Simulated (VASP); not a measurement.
# PrInBr4 (F-43m) in VASP: single point with PBE

Aim: the single point of PrInBr4 with PBE.

Everything below comes from runs of VASP 6.6.1. Logs are shortened: lines on timing, memory, paths and dates and some standing lists are left out, and cuts for length are marked.

## (1) The cell of the first run

The structure is cubic, space group F-43m (No. 216). Conventional cell: a = 9.029 Å, b = 9.029 Å, c = 9.029 Å, α = 90.00°, β = 90.00°, γ = 90.00°. Within 4.9 Å of Pr (site symmetry -43m) lie 12 Br at 3.74 Å and 4 In at 3.91 Å. Within 4.9 Å of In (site symmetry -43m) lie 12 Br at 3.74 Å and 4 Pr at 3.91 Å. Br (site symmetry 3m) has 6 Br at 3.18 to 3.20 Å and 3 Pr at 3.74 Å and 3 In at 3.74 Å within 4.2 Å.

The cell was generated, and may not be a known phase.

## (2) Single point, PBE

Contents of INCAR:

```
SYSTEM = PrInBr4
PREC = Accurate ; ENCUT = 600
EDIFF = 1E-6 ; ISMEAR = 0
SIGMA = 0.15 ; LREAL = .FALSE.
LASPH = .TRUE. ; NELM = 200
ALGO = Normal ; ISIF = 2
LWAVE = .FALSE. ; LCHARG = .TRUE.
GGA = PE ; LELF = .TRUE.
LVHAR = .TRUE. ; NBANDS = 36
GGA_COMPAT = .FALSE. ; LMAXMIX = 6
```

Contents of KPOINTS:

```
Automatic mesh
0
G
  3 3 3
  0 0 0
```

Contents of POSCAR:

```
PrInBr4
1.0
    0.0000000000      4.5145817931      4.5145817931
    4.5145817931      0.0000000000      4.5145817931
    4.5145817931      4.5145817931      0.0000000000
Pr In Br
1 1 4
Direct
    0.7500000000      0.7500000000      0.7500000000
    0.0000000000      0.0000000000      0.0000000000
    0.3753513799      0.3753513799      0.8739458603
    0.8739458603      0.3753513799      0.3753513799
    0.3753513799      0.3753513799      0.3753513799
    0.3753513799      0.8739458603      0.3753513799
```

Potentials or basis: VASP PAW PBE potentials, release 64 (Pr, In_d, Br).

The run is started by

```
cat potpaw_PBE.64/Pr/POTCAR potpaw_PBE.64/In_d/POTCAR potpaw_PBE.64/Br/POTCAR > POTCAR
mpirun -np 1 vasp_std > vasp.out
```

OUTCAR:

```text
SYSTEM = PrInBr4
   PREC = Accurate
   ENCUT = 600
   EDIFF = 1E-6
   ISMEAR = 0
   LREAL = .FALSE.
   LASPH = .TRUE.
   NELM = 200
   ISIF = 2
   GGA = PE

 ion  position               nearest neighbor table
   1  0.750  0.750  0.750-
   2  0.000  0.000  0.000-
   3  0.375  0.375  0.874-
   4  0.874  0.375  0.375-
   5  0.375  0.375  0.375-
   6  0.375  0.874  0.375-

  LATTYP: Found a face centered cubic cell.
 ALAT       =     9.0291635862

  Lattice vectors:

 A1 = (   0.0000000000,   4.5145817931,   4.5145817931)
 A2 = (   4.5145817931,   0.0000000000,   4.5145817931)
 A3 = (   4.5145817931,   4.5145817931,   0.0000000000)

Analysis of symmetry for initial positions (statically):
=====================================================================
 Subroutine PRICEL returns:
 Original cell was already a primitive cell.

 Routine SETGRP: Setting up the symmetry group for a
 face centered cubic supercell.

 Subroutine GETGRP returns: Found 24 space group operations
 (whereof 24 operations were pure point group operations)
 out of a pool of 48 trial point group operations.

The static configuration has the point symmetry T_d .

Analysis of symmetry for dynamics (positions and initial velocities):
=====================================================================
 Subroutine PRICEL returns:
 Original cell was already a primitive cell.

 Routine SETGRP: Setting up the symmetry group for a
 face centered cubic supercell.

 Subroutine GETGRP returns: Found 24 space group operations
 (whereof 24 operations were pure point group operations)
 out of a pool of 48 trial point group operations.

The dynamic configuration has the point symmetry T_d .

 Subroutine INISYM returns: Found 24 space group operations
 (whereof 24 operations are pure point group operations),
 and found     1 'primitive' translations

----------------------------------------------------------------------------------------

                                     Primitive cell

  volume of cell :     184.0274

  direct lattice vectors                    reciprocal lattice vectors
     0.000000000  4.514581793  4.514581793    -0.110752230  0.110752230  0.110752230
     4.514581793  0.000000000  4.514581793     0.110752230 -0.110752230  0.110752230
[... 72 lines left out ...]
   EDIFF  = 0.1E-05   stopping-criterion for ELM
   LREAL  =      F    real-space projection
   EDIFFG = 0.1E-04   stopping-criterion for IOM
   NSW    =      0    number of steps for IOM
   IBRION =     -1    ionic relax: 0-MD 1-quasi-New 2-CG
   NFREE  =      0    steps in history (QN), initial steepest desc. (CG)
   ISIF   =      2    stress and relaxation
   ISYM   =      2    0-nonsym 1-usesym 2-fastsym
   POTIM  = 0.5000    time-step for ionic-motion
   TEBEG  =    0.0;   TEEND  =   0.0 temperature during run
   PSTRESS=    0.0 pullay stress
   NELECT =      54.0000    total number of electrons
   NUPDOWN=      -1.0000    fix difference up-down
   EMIN   =  10.00;   EMAX   =-10.00  energy-range for DOS
   EFERMI =   0.00;   METHOD = LEGACY
   ISMEAR =     0;   SIGMA  =   0.15  broadening in eV -4-tet -1-fermi 0-gaus
   EFERMI_NEDOS =   21; number of points for ismear=-14 and -15
   IALGO  =     38    algorithm
   IMIX   =      4    mixing-type and parameters
     AMIX     =   0.40;   BMIX     =  1.00
     AMIX_MAG =   1.60;   BMIX_MAG =  1.00
  volume/ion in A,a.u.               =      30.67       206.98
  Fermi-wavevector in a.u.,A,eV,Ry     =   1.087874  2.055784 16.102082  1.183470
  Thomas-Fermi vector in A             =   2.224043
   LORBIT       =      0    0 simple, 1 ext, 2 COOP (PROOUT), +10 PAW based schemes
   GGA     = PE    functional components
   LHFCALC =     F    Hartree Fock is set to
   AEXX    =    0.0000 exact exchange contribution
   IVDW    =     0    specifies the selected vdW correction
   LEPSILON=     F    determine dielectric tensor
   LRPA    =     F    only Hartree local field effects (RPA)
 non-spin polarized calculation
 Gauss-broadening in eV      SIGMA  =   0.15
  energy-cutoff  :      600.00
  volume of cell :      184.03
 maximum number of plane-waves:      6183
 NGX is ok and might be reduce to    54

 number of electron      54.0000004 magnetization

 Free energy of the ion-electron system (eV)
  ---------------------------------------------------
  ext. energy  EPLUGINS =         0.00000000
  ---------------------------------------------------
  free energy    TOTEN  =       -15.77705005 eV

  energy without entropy =      -15.43307684  energy(sigma->0) =      -15.60506345

 E-fermi :   3.8397     XC(G=0):  -9.0136

 val. band max:        3.8146697054   @ k =   0.3333   0.3333   0.0000
 cond. band min:       3.8498648285   @ k =  -0.3333   0.3333   0.0000
 fundamental gap:      0.0351951231
 Fermi energy:         3.8397180532

 k-point     1 :       0.0000    0.0000    0.0000
  band No.  band energies     occupation
      1     -33.0087      2.00000
      2     -15.1373      2.00000
      3     -15.1373      2.00000
      4     -15.1373      2.00000
      5     -11.7040      2.00000
      6     -11.3260      2.00000
[... 145 lines left out ...]
     35       4.9569      0.00000
     36       5.4302      0.00000

------------------------ aborting loop because EDIFF is reached ----------------------------------------

  FORCE on cell =-STRESS in cart. coord.  units (eV):
  Direction    XX          YY          ZZ          XY          YZ          ZX
  --------------------------------------------------------------------------------------
  -------------------------------------------------------------------------------------
  Total        0.6514326      0.6514326      0.6514326      0.0000000     -0.0000000      0.0000000
  in kB        5.6714940      5.6714940      5.6714940      0.0000000     -0.0000000      0.0000000
  external PRESSURE =       5.6714940 kB  Pullay stress =       0.0000000 kB

 VOLUME and BASIS-vectors are now :
 -----------------------------------------------------------------------------
  energy-cutoff  :      600.00
  volume of cell :      184.03
      direct lattice vectors                 reciprocal lattice vectors
     0.000000000  4.514581793  4.514581793    -0.110752230  0.110752230  0.110752230
     4.514581793  0.000000000  4.514581793     0.110752230 -0.110752230  0.110752230
     4.514581793  4.514581793  0.000000000     0.110752230  0.110752230 -0.110752230

 POSITION                                       TOTAL-FORCE (eV/Angst)
 -----------------------------------------------------------------------------------
      6.77187      6.77187      6.77187        -0.000000     -0.000000     -0.000000
      0.00000      0.00000      0.00000        -0.000000     -0.000000     -0.000000
      5.64005      5.64005      3.38911         0.026682      0.026682     -0.026682
      3.38911      5.64005      5.64005        -0.026682      0.026682      0.026682
      3.38911      3.38911      3.38911        -0.026682     -0.026682     -0.026682
      5.64005      3.38911      5.64005         0.026682     -0.026682      0.026682
 -----------------------------------------------------------------------------------
    total drift:                               -0.000000     -0.000000      0.000000

  FREE ENERGIE OF THE ION-ELECTRON SYSTEM (eV)
  ---------------------------------------------------
  free  energy   TOTEN  =       -15.7770500478 eV

  energy  without entropy=      -15.4330768427  energy(sigma->0) =      -15.60506345
```

OSZICAR:

```text
N       E                     dE             d eps       ncg     rms          rms(c)
DAV:   1     0.619152797879E+03    0.61915E+03   -0.23275E+04   288   0.228E+03
DAV:   2     0.119969475728E+03   -0.49918E+03   -0.48019E+03   324   0.434E+02
DAV:   3    -0.305548820345E+01   -0.12302E+03   -0.11492E+03   480   0.213E+02
[... 13 lines left out ...]
DAV:  17    -0.157770697174E+02    0.16267E-03   -0.60967E-04   456   0.821E-02    0.134E-01
DAV:  18    -0.157770455402E+02    0.24177E-04   -0.14238E-04   544   0.371E-02    0.176E-02
DAV:  19    -0.157770535906E+02   -0.80504E-05   -0.52009E-05   416   0.283E-02    0.588E-02
DAV:  20    -0.157770498339E+02    0.37566E-05   -0.14258E-05   216   0.135E-02    0.168E-02
DAV:  21    -0.157770500478E+02   -0.21387E-06   -0.69648E-06   216   0.116E-02
   1 F= -.15777050E+02 E0= -.15605063E+02  d E =-.343973E+00
```

stdout:

```text
POSCAR found type information on POSCAR PrInBr
 POSCAR found :  3 types and       6 ions
 scaLAPACK will be used
 LDA part: xc-table for (Slater+PW92), standard interpolation
 POSCAR, INCAR and KPOINTS ok, starting setup
 FFT: planning ... GRIDC
 FFT: planning ... GRID_SOFT
 FFT: planning ... GRID
 WAVECAR not read
 entering main loop
```

Wall time 2.1 min (1 thread of Intel Xeon 8481C, shared host); peak memory 0.4 GiB.

What came out:

```yaml
Free_energy: -15.7771 eV
Pressure: 0.6 GPa
Largest_force: 0.046 eV/Å
Band_gap_on_the_k_mesh: zero (bands 27 and 28 overlap by 0.01 eV)
```

Forces in eV/Å, atoms in the order of the input:
```
Pr   0.000  0.000  0.000
In   0.000  0.000  0.000
Br   0.027  0.027 -0.027
Br  -0.027  0.027  0.027
Br  -0.027 -0.027 -0.027
Br   0.027 -0.027  0.027
```

Caveat: the k points lie up to 0.40 Å⁻¹ apart; spin-orbit coupling is left out, which moves the levels of the heavy elements; the run has no spin polarisation; semilocal functionals describe open f shells poorly, which spoils levels, moments and volumes.

The gap in the log of VASP goes by the Fermi energy; the results here count the filled bands.